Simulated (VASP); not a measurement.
# SiC3 (P-4m2) in VASP: single point with PBE

Aim: the single point of SiC3 with PBE.

Everything below comes from runs of VASP 6.6.1. Logs are shortened: lines on timing, memory, paths and dates and some standing lists are left out, and cuts for length are marked.

## (1) The cell of the first run

The structure is tetragonal, space group P-4m2 (No. 115). The conventional cell has a = 2.796 Å, b = 2.796 Å, c = 4.090 Å, α = 90.00°, β = 90.00°, γ = 90.00°. C (site symmetry 2mm) has 2 C at 1.65 Å and 2 Si at 1.82 Å within 2.2 Å. C (site symmetry -4m2) has 4 C at 1.65 Å within 2.2 Å. Si (site symmetry -4m2) has 4 C at 1.82 Å within 2.4 Å.

## (2) Single point, PBE

INCAR reads:

```
ALGO = Normal
EDIFF = 1E-6
ENCUT = 600
GGA = PE
GGA_COMPAT = F
ISIF = 2
ISMEAR = 0
LASPH = T
LCHARG = F
LREAL = F
LWAVE = F
NBANDS = 16
NELM = 120
PREC = Accurate
SIGMA = 0.01
```

KPOINTS reads:

```
k-points
0
Gamma
  3 3 3
```

POSCAR reads:

```
SiC3
1.0
    2.7964006874      0.0000000000      0.0000000000
    0.0000000000      2.7964006874      0.0000000000
    0.0000000000      0.0000000000      4.0900436006
C Si
3 1
Direct
    0.5000000000      0.0000000000      0.7862689761
    0.5000000000      0.5000000000      0.0000000000
    0.0000000000      0.5000000000      0.2137310239
    0.0000000000      0.0000000000      0.5000000000
```

Potentials or basis: VASP PAW PBE potentials, release 64 (C, Si).

The run is started by

```bash
> cat potpaw_PBE.64/C/POTCAR potpaw_PBE.64/Si/POTCAR > POTCAR
> mpirun -np 1 vasp_std > vasp.out
```

OUTCAR:

```text
EDIFF = 1E-6
   ENCUT = 600
   GGA = PE
   ISIF = 2
   ISMEAR = 0
   LASPH = T
   LREAL = F
   NELM = 120
   PREC = Accurate

 ion  position               nearest neighbor table
   1  0.500  0.000  0.786-   2 1.65   2 1.65   4 1.82   4 1.82
   2  0.500  0.500  0.000-   1 1.65   3 1.65   1 1.65   3 1.65
   3  0.000  0.500  0.214-   2 1.65   2 1.65   4 1.82   4 1.82
   4  0.000  0.000  0.500-   1 1.82   3 1.82   3 1.82   1 1.82

  LATTYP: Found a simple tetragonal cell.
 ALAT       =     2.7964006874
 C/A-ratio  =     1.4626099969

  Lattice vectors:

 A1 = (   2.7964006874,   0.0000000000,   0.0000000000)
 A2 = (   0.0000000000,   2.7964006874,   0.0000000000)
 A3 = (   0.0000000000,   0.0000000000,   4.0900436006)

Analysis of symmetry for initial positions (statically):
=====================================================================
 Subroutine PRICEL returns:
 Original cell was already a primitive cell.

 Routine SETGRP: Setting up the symmetry group for a
 simple tetragonal supercell.

 Subroutine GETGRP returns: Found  8 space group operations
 (whereof  8 operations were pure point group operations)
 out of a pool of 16 trial point group operations.

The static configuration has the point symmetry D_2d.

Analysis of symmetry for dynamics (positions and initial velocities):
=====================================================================
 Subroutine PRICEL returns:
 Original cell was already a primitive cell.

 Routine SETGRP: Setting up the symmetry group for a
 simple tetragonal supercell.

 Subroutine GETGRP returns: Found  8 space group operations
 (whereof  8 operations were pure point group operations)
 out of a pool of 16 trial point group operations.

The dynamic configuration has the point symmetry D_2d.

 Subroutine INISYM returns: Found  8 space group operations
 (whereof  8 operations are pure point group operations),
 and found     1 'primitive' translations

----------------------------------------------------------------------------------------

                                     Primitive cell

  volume of cell :      31.9836

  direct lattice vectors                    reciprocal lattice vectors
     2.796400687  0.000000000  0.000000000     0.357602544  0.000000000  0.000000000
     0.000000000  2.796400687  0.000000000     0.000000000  0.357602544  0.000000000
     0.000000000  0.000000000  4.090043601     0.000000000  0.000000000  0.244496171

  length of vectors
     2.796400687  2.796400687  4.090043601     0.357602544  0.357602544  0.244496171

  position of ions in fractional coordinates (direct lattice)
     0.500000000  0.000000000  0.786268976
     0.500000000  0.500000000  0.000000000
     0.000000000  0.500000000  0.213731024
     0.000000000  0.000000000  0.500000000

  ion indices of the primitive-cell ions
   primitive index   ion index
                 1           1
                 2           2
                 3           3
                 4           4

----------------------------------------------------------------------------------------

 KPOINTS: k-points

Automatic generation of k-mesh.
 Grid dimensions read from file:
 generate k-points for:    3    3    3

 Generating k-lattice:

  Cartesian coordinates                     Fractional coordinates (reciprocal lattice)
     0.119200848  0.000000000  0.000000000     0.333333333  0.000000000  0.000000000
     0.000000000  0.119200848  0.000000000     0.000000000  0.333333333  0.000000000
     0.000000000  0.000000000  0.081498724     0.000000000  0.000000000  0.333333333

  Length of vectors
     0.119200848  0.119200848  0.081498724

  Shift w.r.t. Gamma in fractional coordinates (k-lattice)
     0.000000000  0.000000000  0.000000000

 Subroutine IBZKPT returns following result:
 ===========================================

 Found      6 irreducible k-points:

 Following reciprocal coordinates:
            Coordinates               Weight
  0.000000  0.000000  0.000000      1.000000
  0.333333  0.000000  0.000000      4.000000
  0.333333  0.333333  0.000000      4.000000
  0.000000  0.000000  0.333333      2.000000
  0.333333  0.000000  0.333333      8.000000
  0.333333  0.333333  0.333333      8.000000
   k-points           NKPTS =      6   k-points in BZ     NKDIM =      6   number of bands    NBANDS=     16
   number of dos      NEDOS =    301   number of ions     NIONS =      4
   total plane-waves  NPLWV =  20736
   dimension x,y,z NGX =    24 NGY =   24 NGZ =   36
   dimension x,y,z NGXF=    48 NGYF=   48 NGZF=   72
   ions per type =               3   1
   NGX,Y,Z   is equivalent  to a cutoff of  14.27, 14.27, 14.63 a.u.
   NGXF,Y,Z  is equivalent  to a cutoff of  28.54, 28.54, 29.27 a.u.
 SYSTEM =  unknown system
   PREC   = accura    normal or accurate (medium, high low for compatibility)
   ISTART =      0    job   : 0-new  1-cont  2-samecut
   ICHARG =      2    charge: 1-file 2-atom 10-const
   ISPIN  =      1    spin polarized calculation?
   LNONCOLLINEAR =      F non collinear calculations
   LSORBIT =      F    spin-orbit coupling
   LASPH  =      T    aspherical Exc in radial PAW
   ENCUT  =  600.0 eV  44.10 Ry    6.64 a.u.   5.59  5.59  8.17*2*pi/ulx,y,z
   NELM   =    120;   NELMIN=  2; NELMDL= -5     # of ELM steps
   EDIFF  = 0.1E-05   stopping-criterion for ELM
   LREAL  =      F    real-space projection
   EDIFFG = 0.1E-04   stopping-criterion for IOM
   NSW    =      0    number of steps for IOM
   IBRION =     -1    ionic relax: 0-MD 1-quasi-New 2-CG
   NFREE  =      0    steps in history (QN), initial steepest desc. (CG)
   ISIF   =      2    stress and relaxation
   ISYM   =      2    0-nonsym 1-usesym 2-fastsym
   POTIM  = 0.5000    time-step for ionic-motion
   TEBEG  =    0.0;   TEEND  =   0.0 temperature during run
   PSTRESS=    0.0 pullay stress
   NELECT =      16.0000    total number of electrons
   NUPDOWN=      -1.0000    fix difference up-down
   EMIN   =  10.00;   EMAX   =-10.00  energy-range for DOS
   EFERMI =   0.00;   METHOD = LEGACY
   ISMEAR =     0;   SIGMA  =   0.01  broadening in eV -4-tet -1-fermi 0-gaus
   EFERMI_NEDOS =   21; number of points for ismear=-14 and -15
   IALGO  =     38    algorithm
   IMIX   =      4    mixing-type and parameters
     AMIX     =   0.40;   BMIX     =  1.00
     AMIX_MAG =   1.60;   BMIX_MAG =  1.00
  volume/ion in A,a.u.               =       8.00        53.96
  Fermi-wavevector in a.u.,A,eV,Ry     =   1.299589  2.455866 22.979297  1.688931
  Thomas-Fermi vector in A             =   2.430843
   LORBIT       =      0    0 simple, 1 ext, 2 COOP (PROOUT), +10 PAW based schemes
   GGA     = PE    functional components
   LHFCALC =     F    Hartree Fock is set to
   AEXX    =    0.0000 exact exchange contribution
   IVDW    =     0    specifies the selected vdW correction
   LEPSILON=     F    determine dielectric tensor
   LRPA    =     F    only Hartree local field effects (RPA)
 non-spin polarized calculation
 Gauss-broadening in eV      SIGMA  =   0.01
  energy-cutoff  :      600.00
  volume of cell :       31.98
 maximum number of plane-waves:      1074
 NGX is ok and might be reduce to    24

 number of electron      16.0000000 magnetization

 Free energy of the ion-electron system (eV)
  ---------------------------------------------------
  ext. energy  EPLUGINS =         0.00000000
  ---------------------------------------------------
  free energy    TOTEN  =       -30.66500398 eV

  energy without entropy =      -30.66500398  energy(sigma->0) =      -30.66500398

 E-fermi :   9.5885     XC(G=0): -12.0840

 val. band max:        9.4830437193   @ k =   0.0000   0.0000   0.0000
 cond. band min:      11.2447906300   @ k =   0.3333   0.3333   0.0000
 fundamental gap:      1.7617469106
 Fermi energy:         9.5884550884

 k-point     1 :       0.0000    0.0000    0.0000
  band No.  band energies     occupation
      1      -9.2324      2.00000
      2      -2.6049      2.00000
      3      -1.3754      2.00000
      4       4.0310      2.00000
      5       4.0310      2.00000
      6       8.7975      2.00000
      7       9.4830      2.00000
      8       9.4830      2.00000
      9      11.3110      0.00000
     10      12.3398      0.00000
     11      14.5021      0.00000
     12      15.0192      0.00000
     13      15.0192      0.00000
     14      17.5989      0.00000
     15      22.8832      0.00000
     16      24.1824      0.00000

 k-point     2 :       0.3333    0.0000    0.0000
  band No.  band energies     occupation
      1      -7.6032      2.00000
      2      -3.1462      2.00000
      3      -0.3636      2.00000
      4       1.4099      2.00000
      5       4.6706      2.00000
      6       5.0118      2.00000
      7       5.3569      2.00000
      8       8.9869      2.00000
      9      13.1434      0.00000
     10      15.2252      0.00000
     11      16.0274      0.00000
     12      16.2016      0.00000
     13      18.6829      0.00000
     14      19.3171      0.00000
     15      21.3272      0.00000
     16      22.6083      0.00000

 k-point     3 :       0.3333    0.3333    0.0000
  band No.  band energies     occupation
      1      -6.0188      2.00000
      2      -2.1388      2.00000
      3      -0.9914      2.00000
      4       2.4829      2.00000
      5       2.7012      2.00000
      6       3.6658      2.00000
      7       5.0192      2.00000
      8       5.8139      2.00000
      9      11.2448      0.00000
     10      13.9097      0.00000
     11      14.1487      0.00000
     12      16.9965      0.00000
     13      19.3733      0.00000
     14      20.5730      0.00000
     15      20.5838      0.00000
     16      23.8081      0.00000

 k-point     4 :       0.0000    0.0000    0.3333
  band No.  band energies     occupation
      1      -8.5690      2.00000
      2      -5.5833      2.00000
      3       2.4685      2.00000
      4       4.3554      2.00000
      5       4.3554      2.00000
      6       6.8111      2.00000
      7       8.3588      2.00000
      8       8.3588      2.00000
      9      11.6567      0.00000
     10      12.9233      0.00000
     11      14.5221      0.00000
     12      16.7751      0.00000
     13      16.7751      0.00000
     14      18.5277      0.00000
     15      19.8443      0.00000
     16      22.5339      0.00000

 k-point     5 :       0.3333    0.0000    0.3333
  band No.  band energies     occupation
      1      -7.0225      2.00000
      2      -4.2451      2.00000
      3      -1.0068      2.00000
      4       1.5738      2.00000
      5       4.9857      2.00000
      6       5.2055      2.00000
      7       7.4209      2.00000
      8       8.6831      2.00000
      9      13.1806      0.00000
     10      14.4930      0.00000
     11      15.7480      0.00000
     12      16.0397      0.00000
     13      18.3206      0.00000
     14      19.7942      0.00000
     15      19.8042      0.00000
     16      21.6997      0.00000

 k-point     6 :       0.3333    0.3333    0.3333
  band No.  band energies     occupation
      1      -5.5130      2.00000
      2      -2.9588      2.00000
      3      -0.4575      2.00000
      4       1.0088      2.00000
      5       2.7610      2.00000
      6       3.4596      2.00000
      7       5.4680      2.00000
      8       6.0740      2.00000
      9      12.5437      0.00000
     10      14.7255      0.00000
     11      16.0500      0.00000
     12      17.2168      0.00000
     13      19.4259      0.00000
     14      19.6919      0.00000
     15      20.0951      0.00000
     16      23.0347      0.00000

------------------------ aborting loop because EDIFF is reached ----------------------------------------

  FORCE on cell =-STRESS in cart. coord.  units (eV):
  Direction    XX          YY          ZZ          XY          YZ          ZX
  --------------------------------------------------------------------------------------
  -------------------------------------------------------------------------------------
  Total        1.2604597      1.2604597      0.1250501      0.0000000     -0.0000000      0.0000000
  in kB       63.1411973     63.1411973      6.2642306      0.0000000     -0.0000000      0.0000000
  external PRESSURE =      44.1822084 kB  Pullay stress =       0.0000000 kB

 VOLUME and BASIS-vectors are now :
 -----------------------------------------------------------------------------
  energy-cutoff  :      600.00
  volume of cell :       31.98
      direct lattice vectors                 reciprocal lattice vectors
     2.796400687  0.000000000  0.000000000     0.357602544  0.000000000  0.000000000
     0.000000000  2.796400687  0.000000000     0.000000000  0.357602544  0.000000000
     0.000000000  0.000000000  4.090043601     0.000000000  0.000000000  0.244496171

 POSITION                                       TOTAL-FORCE (eV/Angst)
 -----------------------------------------------------------------------------------
      1.39820      0.00000      3.21587         0.000000      0.000000      0.256293
      1.39820      1.39820      0.00000        -0.000000     -0.000000      0.000000
      0.00000      1.39820      0.87417        -0.000000      0.000000     -0.256293
      0.00000      0.00000      2.04502        -0.000000      0.000000      0.000000
 -----------------------------------------------------------------------------------
    total drift:                                0.000000     -0.000000     -0.000000

  FREE ENERGIE OF THE ION-ELECTRON SYSTEM (eV)
  ---------------------------------------------------
  free  energy   TOTEN  =       -30.6650039802 eV

  energy  without entropy=      -30.6650039802  energy(sigma->0) =      -30.66500398
```

Wall time 5.5 s (1 thread of Intel Xeon (Emerald Rapids), shared host); peak memory 0.14 GiB.

What came out:

- Free energy: -30.6650 eV
- Pressure: 4.4 GPa
- Largest force: 0.256 eV/Å
- Band gap on the k mesh: 1.76 eV (least direct gap 1.83 eV)

Forces on the atoms (eV/Å):
```
C    0.000  0.000  0.256
C    0.000  0.000  0.000
C    0.000  0.000 -0.256
Si   0.000  0.000  0.000
```

Caveat: the k points lie up to 0.75 Å⁻¹ apart.
